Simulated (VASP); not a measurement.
# Zr3SeS2 (P6/mmm) in VASP: relaxation of cell and atoms with PBE

Aim: the relaxation of cell and atoms of Zr3SeS2 with PBE.

Program: VASP 6.6.1. These are calculated values, not measurements. Logs are shortened: lines on timing, memory, paths and dates and some standing lists are left out, and cuts for length are marked.

## 1. The cell of the first run

It takes space group P6/mmm (No. 191, hexagonal). The conventional cell has a = 8.290 Å, b = 8.290 Å, c = 3.122 Å, α = 90.00°, β = 90.00°, γ = 120.00°. Zr (site symmetry mmm) has 2 S at 2.39 Å and 2 Zr at 3.12 Å within 3.2 Å. Within 4.2 Å of Se (site symmetry 6/mmm) lie 2 Se at 3.12 Å and 6 Zr at 4.15 Å. S (site symmetry -6m2) has 3 Zr at 2.39 Å and 2 S at 3.12 Å within 3.2 Å.

The cell was generated, and may not be a known phase.

## 2. Relaxation of cell and atoms, PBE

INCAR reads:

```
SYSTEM = Zr3SeS2
PREC = Accurate
ENCUT = 600
EDIFF = 1E-6
ISMEAR = 0
SIGMA = 0.1
LREAL = .False.
LASPH = .True.
NELM = 60
ALGO = Normal
ISIF = 3
LWAVE = .False.
LCHARG = .False.
GGA = PE
IBRION = 2
NSW = 100
EDIFFG = -0.01
```

KPOINTS reads:

```
regular mesh
0
Gamma
  6 6 12
  0 0 0
```

POSCAR reads:

```
Zr3SeS2
1.0
    8.2904228927      0.0000000000      0.0000000000
   -4.1452114463      7.1797168332      0.0000000000
    0.0000000000      0.0000000000      3.1224369959
Zr Se S
3 1 2
Direct
    0.5000000000      0.0000000000      0.5000000000
    0.0000000000      0.5000000000      0.5000000000
    0.5000000000      0.5000000000      0.5000000000
    0.0000000000      0.0000000000      0.5000000000
    0.3333333333      0.6666666667      0.5000000000
    0.6666666667      0.3333333333      0.5000000000
```

Potentials or basis: VASP PAW PBE potentials, release 64 (Zr_sv, Se, S).

The run is started by

```bash
> cat potpaw_PBE.64/Zr_sv/POTCAR potpaw_PBE.64/Se/POTCAR potpaw_PBE.64/S/POTCAR > POTCAR
> mpirun -np 1 vasp_std > vasp.out
```

OUTCAR:

```text
SYSTEM = Zr3SeS2
   PREC = Accurate
   ENCUT = 600
   EDIFF = 1E-6
   ISMEAR = 0
   LREAL = .False.
   LASPH = .True.
   NELM = 60
   ISIF = 3
   GGA = PE
   IBRION = 2
   NSW = 100
   EDIFFG = -0.01

 ion  position               nearest neighbor table
   1  0.500  0.000  0.500-   5 2.39   6 2.39
   2  0.000  0.500  0.500-   5 2.39   6 2.39
   3  0.500  0.500  0.500-   5 2.39   6 2.39
   4  0.000  0.000  0.500-
   5  0.333  0.667  0.500-   1 2.39   2 2.39   3 2.39
   6  0.667  0.333  0.500-   1 2.39   2 2.39   3 2.39

  LATTYP: Found a hexagonal cell.
 ALAT       =     8.2904228927
 C/A-ratio  =     0.3766318119

  Lattice vectors:

 A1 = (   8.2904228927,   0.0000000000,   0.0000000000)
 A2 = (  -4.1452114463,   7.1797168332,   0.0000000000)
 A3 = (   0.0000000000,   0.0000000000,   3.1224369959)

Analysis of symmetry for initial positions (statically):
=====================================================================
 Subroutine PRICEL returns:
 Original cell was already a primitive cell.

 Routine SETGRP: Setting up the symmetry group for a
 hexagonal supercell.

 Subroutine GETGRP returns: Found 24 space group operations
 (whereof 24 operations were pure point group operations)
 out of a pool of 24 trial point group operations.

The static configuration has the point symmetry D_6h.

Analysis of symmetry for dynamics (positions and initial velocities):
=====================================================================
 Subroutine PRICEL returns:
 Original cell was already a primitive cell.

 Routine SETGRP: Setting up the symmetry group for a
 hexagonal supercell.

 Subroutine GETGRP returns: Found 24 space group operations
 (whereof 24 operations were pure point group operations)
 out of a pool of 24 trial point group operations.

The dynamic configuration has the point symmetry D_6h.

 Subroutine INISYM returns: Found 24 space group operations
 (whereof 24 operations are pure point group operations),
 and found     1 'primitive' translations

----------------------------------------------------------------------------------------

                                     Primitive cell

  volume of cell :     185.8565

  direct lattice vectors                    reciprocal lattice vectors
     8.290422893  0.000000000  0.000000000     0.120621109  0.069640630  0.000000000
    -4.145211446  7.179716833  0.000000000     0.000000000  0.139281259  0.000000000
[... 101 lines left out ...]
   POTIM  = 0.5000    time-step for ionic-motion
   TEBEG  =    0.0;   TEEND  =   0.0 temperature during run
   PSTRESS=    0.0 pullay stress
   NELECT =      54.0000    total number of electrons
   NUPDOWN=      -1.0000    fix difference up-down
   EMIN   =  10.00;   EMAX   =-10.00  energy-range for DOS
   EFERMI =   0.00;   METHOD = LEGACY
   ISMEAR =     0;   SIGMA  =   0.10  broadening in eV -4-tet -1-fermi 0-gaus
   EFERMI_NEDOS =   21; number of points for ismear=-14 and -15
   IALGO  =     38    algorithm
   IMIX   =      4    mixing-type and parameters
     AMIX     =   0.40;   BMIX     =  1.00
     AMIX_MAG =   1.60;   BMIX_MAG =  1.00
  volume/ion in A,a.u.               =      30.98       209.04
  Fermi-wavevector in a.u.,A,eV,Ry     =   1.084294  2.049018 15.996266  1.175692
  Thomas-Fermi vector in A             =   2.220380
   LORBIT       =      0    0 simple, 1 ext, 2 COOP (PROOUT), +10 PAW based schemes
   GGA     = PE    functional components
   LHFCALC =     F    Hartree Fock is set to
   AEXX    =    0.0000 exact exchange contribution
   IVDW    =     0    specifies the selected vdW correction
   LEPSILON=     F    determine dielectric tensor
   LRPA    =     F    only Hartree local field effects (RPA)
 conjugate gradient relaxation of ions
 non-spin polarized calculation
 Gauss-broadening in eV      SIGMA  =   0.10
  energy-cutoff  :      600.00
  volume of cell :      185.86
 maximum number of plane-waves:      6241
 NGX is ok and might be reduce to    70

--------------------------------------- Ionic step        1  -------------------------------------------

 number of electron      53.9999999 magnetization

 Free energy of the ion-electron system (eV)
  ---------------------------------------------------
  ext. energy  EPLUGINS =         0.00000000
  ---------------------------------------------------
  free energy    TOTEN  =       -35.79570008 eV

  energy without entropy =      -35.75106535  energy(sigma->0) =      -35.77338271

------------------------ aborting loop because EDIFF is reached ----------------------------------------

  FORCE on cell =-STRESS in cart. coord.  units (eV):
  Direction    XX          YY          ZZ          XY          YZ          ZX
  --------------------------------------------------------------------------------------
  -------------------------------------------------------------------------------------
  Total       -0.0559975     -0.0559975     -0.8794584     -0.0000000      0.0000000      0.0000000
  in kB       -0.4827267     -0.4827267     -7.5813786     -0.0000000      0.0000000      0.0000000
  external PRESSURE =      -2.8489440 kB  Pullay stress =       0.0000000 kB
[... 147 lines left out ...]
--------------------------------------- Ionic step        5  -------------------------------------------

 number of electron      54.0000000 magnetization

 Free energy of the ion-electron system (eV)
  ---------------------------------------------------
  ext. energy  EPLUGINS =         0.00000000
  ---------------------------------------------------
  free energy    TOTEN  =       -35.79976886 eV

  energy without entropy =      -35.75804759  energy(sigma->0) =      -35.77890823

 E-fermi :   4.1769     XC(G=0):  -8.7562

 val. band max:        4.1704241321   @ k =   0.3333   0.0000   0.4167
 cond. band min:       4.1784713553   @ k =   0.1667   0.0000   0.4167
 fundamental gap:      0.0080472232
 Fermi energy:         4.1768696702

 k-point     1 :       0.0000    0.0000    0.0000
  band No.  band energies     occupation
      1     -45.4360      2.00000
      2     -45.4322      2.00000
      3     -45.4322      2.00000
      4     -23.7389      2.00000
      5     -23.6485      2.00000
      6     -23.6485      2.00000
[... 829 lines left out ...]
     31       4.7705      0.00000
     32       4.9312      0.00000

 [... further k-points ...]

------------------------ aborting loop because EDIFF is reached ----------------------------------------

  FORCE on cell =-STRESS in cart. coord.  units (eV):
  Direction    XX          YY          ZZ          XY          YZ          ZX
  --------------------------------------------------------------------------------------
  -------------------------------------------------------------------------------------
  Total       -0.0008726     -0.0008726     -0.0018060     -0.0000000     -0.0000000     -0.0000000
  in kB       -0.0075891     -0.0075891     -0.0157078     -0.0000000     -0.0000000     -0.0000000
  external PRESSURE =      -0.0102953 kB  Pullay stress =       0.0000000 kB
[... 21 lines left out ...]
  FREE ENERGIE OF THE ION-ELECTRON SYSTEM (eV)
  ---------------------------------------------------
  free  energy   TOTEN  =       -35.7997688592 eV

  energy  without entropy=      -35.7580475912  energy(sigma->0) =      -35.77890823

 reached required accuracy - stopping structural energy minimisation
```

OSZICAR:

```text
N       E                     dE             d eps       ncg     rms          rms(c)
DAV:   1     0.549662565594E+03    0.54966E+03   -0.28468E+04  3136   0.171E+03
DAV:   2     0.123569600859E+02   -0.53731E+03   -0.53114E+03  3928   0.427E+02
DAV:   3    -0.356413062966E+02   -0.47998E+02   -0.47557E+02  4992   0.104E+02
[... 45 lines left out ...]
DAV:   3    -0.357997572759E+02    0.64171E-04   -0.24638E-04  4184   0.812E-02    0.187E-02
DAV:   4    -0.357997612085E+02   -0.39326E-05   -0.21846E-05  4656   0.152E-02    0.125E-02
DAV:   5    -0.357997648949E+02   -0.36864E-05   -0.26558E-06  3032   0.666E-03    0.623E-03
DAV:   6    -0.357997680550E+02   -0.31601E-05   -0.30730E-06  3392   0.774E-03    0.303E-03
DAV:   7    -0.357997688592E+02   -0.80418E-06   -0.64302E-07  2264   0.375E-03
   5 F= -.35799769E+02 E0= -.35778908E+02  d E =-.897405E-04
```

CONTCAR:

```text
Zr3SeS2
   1.00000000000000
     8.2912481745417530    0.0000000000000057    0.0000000000000000
    -4.1456240872208658    7.1804315482402385   -0.0000000000000000
    -0.0000000000000000    0.0000000000000000    3.0941604610009454
  Zr              Se              S
     3     1     2
Direct
     0.5000000000000000    1.0000000000000000    0.5000000000000000
     0.0000000000000000    0.5000000000000000    0.5000000000000000
     0.5000000000000000    0.5000000000000000    0.5000000000000000
     0.0000000000000000    0.0000000000000000    0.5000000000000000
     0.3333333332999970    0.6666666667000030    0.5000000000000000
     0.6666666667000030    0.3333333332999970    0.5000000000000000

  0.00000000E+00  0.00000000E+00  0.00000000E+00
  0.00000000E+00  0.00000000E+00  0.00000000E+00
  0.00000000E+00  0.00000000E+00  0.00000000E+00
  0.00000000E+00  0.00000000E+00  0.00000000E+00
  0.00000000E+00  0.00000000E+00  0.00000000E+00
  0.00000000E+00  0.00000000E+00  0.00000000E+00
```

It took 17 min on 1 thread of Intel Xeon 6975P-C (Granite Rapids), shared host; peak memory 0.58 GiB.

Results:

| Item | Value |
| --- | --- |
| Free energy | -35.7998 eV |
| Relaxed volume | 30.70 Å³/atom |
| Relaxed cell | a = 8.291 Å, b = 8.291 Å, c = 3.094 Å, α = 90.00°, β = 90.00°, γ = 120.00° |
| Space group after relaxing (to 0.1 Å) | P6/mmm (No. 191) |
| Energy gained by relaxing | 0.7 meV/atom |
| Ionic steps | 5 |
| Pressure after relaxing | 0.0 GPa |
| Band gap on the k mesh | zero (bands 27 and 28 overlap by 0.80 eV) |

The path:
```csv
step,energy change (eV),largest force (eV/Å),pressure (GPa),volume (Å³)
1,0.0000,0.0000,-0.28,185.86
2,-0.0038,0.0000,0.00,184.38
3,-0.0040,0.0000,0.07,184.02
4,-0.0040,0.0000,-0.05,184.34
5,-0.0041,0.0000,0.00,184.21
```

Final structure:
```
Zr Se S
1.0
     8.29125    0.00000    0.00000
    -4.14562    7.18043    0.00000
     0.00000    0.00000    3.09416
Zr Se S
3 1 2
Direct
  0.50000 0.00000 0.50000
  0.00000 0.50000 0.50000
  0.50000 0.50000 0.50000
  0.00000 0.00000 0.50000
  0.33333 0.66667 0.50000
  0.66667 0.33333 0.50000
```

Levels at points of the mesh, in eV from the Fermi level:
```csv
k point,band 23,band 24,band 25,band 26,band 27,band 28,band 29,band 30,band 31,band 32
"(0.00, 0.00, 0.00)",-1.85,-1.85,-1.51,-0.52,-0.52,-0.45,-0.45,1.35,1.35,1.57
"(0.50, 0.00, 0.00)",-1.73,-1.70,-1.24,-0.91,-0.08,0.40,0.43,1.10,1.21,1.57
"(0.00, 0.00, 0.50)",-1.29,-1.29,-0.64,-0.64,-0.30,-0.30,-0.07,0.25,0.25,0.82
"(0.50, 0.00, 0.50)",-0.99,-0.98,-0.84,-0.83,-0.68,-0.17,-0.05,1.07,1.08,1.14
```
